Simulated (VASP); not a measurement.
# MgSe (Fm-3m) in VASP: settings compared

MgSe is run at these levels: PBE+D4, PBEsol+D4; tasks: single point.

Everything below comes from runs of VASP 6.6.1. Logs are shortened: lines on timing, memory, paths and dates and some standing lists are left out, and cuts for length are marked.

### Step 1. The cell of the first run

It takes space group Fm-3m (No. 225, cubic). The conventional cell has a = 5.442 Å, b = 5.442 Å, c = 5.442 Å, α = 90.00°, β = 90.00°, γ = 90.00°. Se (site symmetry m-3m) has 6 Mg at 2.72 Å within 3.6 Å. Within 3.6 Å of Mg (site symmetry m-3m) lie 6 Se at 2.72 Å.

### Step 2. Single point, PBE+D4

File INCAR:

```
ALGO = Normal ; EDIFF = 1E-6
ENCUT = 600 ; GGA = PE
GGA_COMPAT = F ; ISIF = 2
ISMEAR = -1 ; IVDW = 13
LASPH = T ; LCHARG = T
LELF = T ; LREAL = F
LVHAR = T ; LWAVE = F
NBANDS = 11 ; NELM = 120
PREC = Accurate ; SIGMA = 0.05
```

File KPOINTS:

```
k-points
0
Gamma
  8 8 8
```

File POSCAR:

```
MgSe
1.0
    0.0000000000      2.7211575016      2.7211575016
    2.7211575016      0.0000000000      2.7211575016
    2.7211575016      2.7211575016      0.0000000000
Se Mg
1 1
Direct
    0.5000000000      0.5000000000      0.5000000000
    0.0000000000      0.0000000000      0.0000000000
```

Potentials or basis: VASP PAW PBE potentials, release 64 (Se, Mg).

On the command line:

```sh
$ cat potpaw_PBE.64/Se/POTCAR potpaw_PBE.64/Mg/POTCAR > POTCAR
$ mpirun -np 1 vasp_std > vasp.out
```

OUTCAR:

```text
EDIFF = 1E-6
   ENCUT = 600
   GGA = PE
   ISIF = 2
   ISMEAR = -1
   IVDW = 13
   LASPH = T
   LREAL = F
   NELM = 120
   PREC = Accurate

 ion  position               nearest neighbor table
   1  0.500  0.500  0.500-   2 2.72   2 2.72   2 2.72   2 2.72   2 2.72   2 2.72
   2  0.000  0.000  0.000-   1 2.72   1 2.72   1 2.72   1 2.72   1 2.72   1 2.72

  LATTYP: Found a face centered cubic cell.
 ALAT       =     5.4423150032

  Lattice vectors:

 A1 = (   0.0000000000,   2.7211575016,   2.7211575016)
 A2 = (   2.7211575016,   0.0000000000,   2.7211575016)
 A3 = (   2.7211575016,   2.7211575016,   0.0000000000)

Analysis of symmetry for initial positions (statically):
[... 33 lines left out ...]
                                     Primitive cell

  volume of cell :      40.2987

  direct lattice vectors                    reciprocal lattice vectors
     0.000000000  2.721157502  2.721157502    -0.183745336  0.183745336  0.183745336
     2.721157502  0.000000000  2.721157502     0.183745336 -0.183745336  0.183745336
     2.721157502  2.721157502  0.000000000     0.183745336  0.183745336 -0.183745336

  length of vectors
     3.848297844  3.848297844  3.848297844     0.318256258  0.318256258  0.318256258

  position of ions in fractional coordinates (direct lattice)
     0.500000000  0.500000000  0.500000000
     0.000000000  0.000000000  0.000000000

  ion indices of the primitive-cell ions
   primitive index   ion index
                 1           1
                 2           2

----------------------------------------------------------------------------------------

 KPOINTS: k-points

Automatic generation of k-mesh.
 Grid dimensions read from file:
 generate k-points for:    8    8    8

 Generating k-lattice:

  Cartesian coordinates                     Fractional coordinates (reciprocal lattice)
    -0.022968167  0.022968167  0.022968167     0.125000000  0.000000000  0.000000000
     0.022968167 -0.022968167  0.022968167     0.000000000  0.125000000  0.000000000
     0.022968167  0.022968167 -0.022968167     0.000000000  0.000000000  0.125000000

  Length of vectors
     0.039782032  0.039782032  0.039782032

  Shift w.r.t. Gamma in fractional coordinates (k-lattice)
     0.000000000  0.000000000  0.000000000

 Subroutine IBZKPT returns following result:
 ===========================================

 Found     29 irreducible k-points:

 Following reciprocal coordinates:
            Coordinates               Weight
  0.000000  0.000000  0.000000      1.000000
  0.125000  0.000000  0.000000      8.000000
  0.250000  0.000000  0.000000      8.000000
  0.375000  0.000000  0.000000      8.000000
  0.500000  0.000000  0.000000      4.000000
  0.125000  0.125000  0.000000      6.000000
[... 16 lines left out ...]
  0.500000  0.250000  0.125000     48.000000
 -0.375000  0.250000  0.125000     24.000000
 [... further k-points ...]
   k-points           NKPTS =     29   k-points in BZ     NKDIM =     29   number of bands    NBANDS=     11
   number of dos      NEDOS =    301   number of ions     NIONS =      2
   total plane-waves  NPLWV =  32768
   dimension x,y,z NGX =    32 NGY =   32 NGZ =   32
   dimension x,y,z NGXF=    64 NGYF=   64 NGZF=   64
   ions per type =               1   1
   NGX,Y,Z   is equivalent  to a cutoff of  13.82, 13.82, 13.82 a.u.
   NGXF,Y,Z  is equivalent  to a cutoff of  27.65, 27.65, 27.65 a.u.
 SYSTEM =  unknown system
   PREC   = accura    normal or accurate (medium, high low for compatibility)
   ISTART =      0    job   : 0-new  1-cont  2-samecut
   ICHARG =      2    charge: 1-file 2-atom 10-const
   ISPIN  =      1    spin polarized calculation?
   LNONCOLLINEAR =      F non collinear calculations
   LSORBIT =      F    spin-orbit coupling
   LASPH  =      T    aspherical Exc in radial PAW
   ENCUT  =  600.0 eV  44.10 Ry    6.64 a.u.   7.69  7.69  7.69*2*pi/ulx,y,z
   NELM   =    120;   NELMIN=  2; NELMDL= -5     # of ELM steps
   EDIFF  = 0.1E-05   stopping-criterion for ELM
   LREAL  =      F    real-space projection
   EDIFFG = 0.1E-04   stopping-criterion for IOM
   NSW    =      0    number of steps for IOM
   IBRION =     -1    ionic relax: 0-MD 1-quasi-New 2-CG
   NFREE  =      0    steps in history (QN), initial steepest desc. (CG)
   ISIF   =      2    stress and relaxation
   ISYM   =      2    0-nonsym 1-usesym 2-fastsym
   POTIM  = 0.5000    time-step for ionic-motion
   TEBEG  =    0.0;   TEEND  =   0.0 temperature during run
   PSTRESS=    0.0 pullay stress
   NELECT =       8.0000    total number of electrons
   NUPDOWN=      -1.0000    fix difference up-down
   EMIN   =  10.00;   EMAX   =-10.00  energy-range for DOS
   EFERMI =   0.00;   METHOD = LEGACY
   ISMEAR =    -1;   SIGMA  =   0.05  broadening in eV -4-tet -1-fermi 0-gaus
   EFERMI_NEDOS =   21; number of points for ismear=-14 and -15
   IALGO  =     38    algorithm
   IMIX   =      4    mixing-type and parameters
     AMIX     =   0.40;   BMIX     =  1.00
     AMIX_MAG =   1.60;   BMIX_MAG =  1.00
  volume/ion in A,a.u.               =      20.15       135.97
  Fermi-wavevector in a.u.,A,eV,Ry     =   0.955010  1.804707 12.409107  0.912044
  Thomas-Fermi vector in A             =   2.083808
   LORBIT       =      0    0 simple, 1 ext, 2 COOP (PROOUT), +10 PAW based schemes
   GGA     = PE    functional components
   LHFCALC =     F    Hartree Fock is set to
   AEXX    =    0.0000 exact exchange contribution
   IVDW    =    13    specifies the selected vdW correction
   LEPSILON=     F    determine dielectric tensor
   LRPA    =     F    only Hartree local field effects (RPA)
 non-spin polarized calculation
  energy-cutoff  :      600.00
  volume of cell :       40.30
 maximum number of plane-waves:      1365
   NGX = 15   NGY = 15   NGZ = 15

 number of electron       8.0000000 magnetization

 Free energy of the ion-electron system (eV)
  ---------------------------------------------------
  ext. energy  EPLUGINS =         0.00000000
  ---------------------------------------------------
  free energy    TOTEN  =        -7.48102283 eV

  energy without entropy =       -7.48102283  energy(sigma->0) =       -7.48102283

 E-fermi :   4.1915     XC(G=0):  -9.5090

 val. band max:        3.2690013195   @ k =   0.0000   0.0000   0.0000
 cond. band min:       5.0790335483   @ k =   0.5000   0.5000   0.0000
 fundamental gap:      1.8100322288
 Fermi energy:         4.1914503091

 k-point     1 :       0.0000    0.0000    0.0000
  band No.  band energies     occupation
      1      -9.7020      2.00000
      2       3.2690      2.00000
      3       3.2690      2.00000
      4       3.2690      2.00000
      5       5.8987      0.00000
      6      10.6786      0.00000
      7      10.6786      0.00000
      8      10.6786      0.00000
      9      13.2475      0.00000
     10      13.2475      0.00000
     11      14.2530      0.00000

 k-point     2 :       0.1250    0.0000    0.0000
  band No.  band energies     occupation
      1      -9.5680      2.00000
      2       2.0468      2.00000
      3       3.1669      2.00000
      4       3.1669      2.00000
      5       6.8618      0.00000
      6      10.3706      0.00000
      7      10.9067      0.00000
      8      10.9067      0.00000
      9      12.2464      0.00000
     10      12.2464      0.00000
     11      14.0748      0.00000

 k-point     3 :       0.2500    0.0000    0.0000
  band No.  band energies     occupation
      1      -9.2084      2.00000
      2       0.2402      2.00000
      3       2.9461      2.00000
      4       2.9461      2.00000
      5       7.4094      0.00000
      6      10.3466      0.00000
      7      10.3466      0.00000
      8      11.0659      0.00000
      9      12.8597      0.00000
     10      12.8597      0.00000
     11      13.2974      0.00000

 k-point     4 :       0.3750    0.0000    0.0000
  band No.  band energies     occupation
      1      -8.7779      2.00000
      2      -1.1631      2.00000
      3       2.7535      2.00000
      4       2.7535      2.00000
      5       7.2161      0.00000
      6       9.6289      0.00000
      7       9.6289      0.00000
      8      12.0138      0.00000
      9      13.6108      0.00000
     10      14.7968      0.00000
     11      14.7968      0.00000

 k-point     5 :       0.5000    0.0000    0.0000
  band No.  band energies     occupation
      1      -8.5688      2.00000
      2      -1.7090      2.00000
      3       2.6803      2.00000
      4       2.6803      2.00000
      5       7.1017      0.00000
      6       9.3732      0.00000
      7       9.3732      0.00000
      8      11.9340      0.00000
      9      14.7488      0.00000
     10      17.1815      0.00000
     11      17.1815      0.00000
[... 211 lines left out ...]
 k-point    21 :       0.5000    0.5000    0.0000
  band No.  band energies     occupation
      1      -8.2427      2.00000
      2      -1.0239      2.00000
      3       1.4700      2.00000
      4       1.4700      2.00000
      5       5.0790      0.00000
      6       7.2146      0.00000
      7      15.0666      0.00000
      8      15.4991      0.00000
      9      15.4991      0.00000
     10      15.9150      0.00000
     11      19.1990      0.00000

 k-point    22 :       0.3750    0.2500    0.1250
  band No.  band energies     occupation
      1      -8.9285      2.00000
      2      -0.0153      2.00000
      3       1.7164      2.00000
      4       2.5603      2.00000
      5       8.1553      0.00000
      6       9.2983      0.00000
      7       9.5809      0.00000
      8      11.7181      0.00000
      9      12.8181      0.00000
     10      15.7568      0.00000
     11      16.2295      0.00000

 k-point    23 :       0.5000    0.2500    0.1250
  band No.  band energies     occupation
      1      -8.5670      2.00000
      2      -0.8215      2.00000
      3       1.1679      2.00000
      4       2.2208      2.00000
      5       8.0460      0.00000
      6       8.9911      0.00000
      7      10.5129      0.00000
      8      11.6114      0.00000
      9      14.1977      0.00000
     10      15.9851      0.00000
     11      16.7531      0.00000

 k-point    24 :      -0.3750    0.2500    0.1250
  band No.  band energies     occupation
      1      -8.3974      2.00000
      2      -1.1884      2.00000
      3       1.0250      2.00000
      4       2.0435      2.00000
      5       8.0222      0.00000
      6       8.7012      0.00000
      7      11.0464      0.00000
      8      12.3687      0.00000
      9      14.3587      0.00000
     10      15.0569      0.00000
     11      17.4058      0.00000

 [... further k-points ...]

------------------------ aborting loop because EDIFF is reached ----------------------------------------

  DFT-D4 for vdW energy calculation

  Edisp (eV):   -0.61250

  FORCE on cell =-STRESS in cart. coord.  units (eV):
  Direction    XX          YY          ZZ          XY          YZ          ZX
  --------------------------------------------------------------------------------------
  -------------------------------------------------------------------------------------
  Total      -0.03067    -0.03067    -0.03067    -0.00000     0.00000    -0.00000
  in kB      -1.21936    -1.21936    -1.21936    -0.00000     0.00000    -0.00000
  external pressure =       -1.22 kB  Pullay stress =        0.00 kB

 VOLUME and BASIS-vectors are now :
 -----------------------------------------------------------------------------
  energy-cutoff  :      600.00
  volume of cell :       40.30
      direct lattice vectors                 reciprocal lattice vectors
     0.000000000  2.721157502  2.721157502    -0.183745336  0.183745336  0.183745336
     2.721157502  0.000000000  2.721157502     0.183745336 -0.183745336  0.183745336
     2.721157502  2.721157502  0.000000000     0.183745336  0.183745336 -0.183745336

 POSITION                                       TOTAL-FORCE (eV/Angst)
 -----------------------------------------------------------------------------------
      2.72116      2.72116      2.72116        -0.000000      0.000000      0.000000
      0.00000      0.00000      0.00000         0.000000     -0.000000     -0.000000
 -----------------------------------------------------------------------------------
    total drift:                               -0.000000     -0.000000      0.000000

  FREE ENERGIE OF THE ION-ELECTRON SYSTEM (eV)
  ---------------------------------------------------
  free  energy   TOTEN  =        -8.0935236230 eV

  energy  without entropy=       -8.0935236225  energy(sigma->0) =       -8.09352362
```

Run time: 13 s. Hardware: 1 thread of Intel Xeon Platinum 8488C (Sapphire Rapids), shared host; peak memory 0.17 GiB.

What came out:

```yaml
Free_energy: -8.0935 eV
Pressure: -0.1 GPa
Band_gap_on_the_k_mesh: 1.81 eV, indirect (least direct gap 2.63 eV)
Dispersion_energy_per_atom: -0.306 eV
```

[end of part 1 of 2]
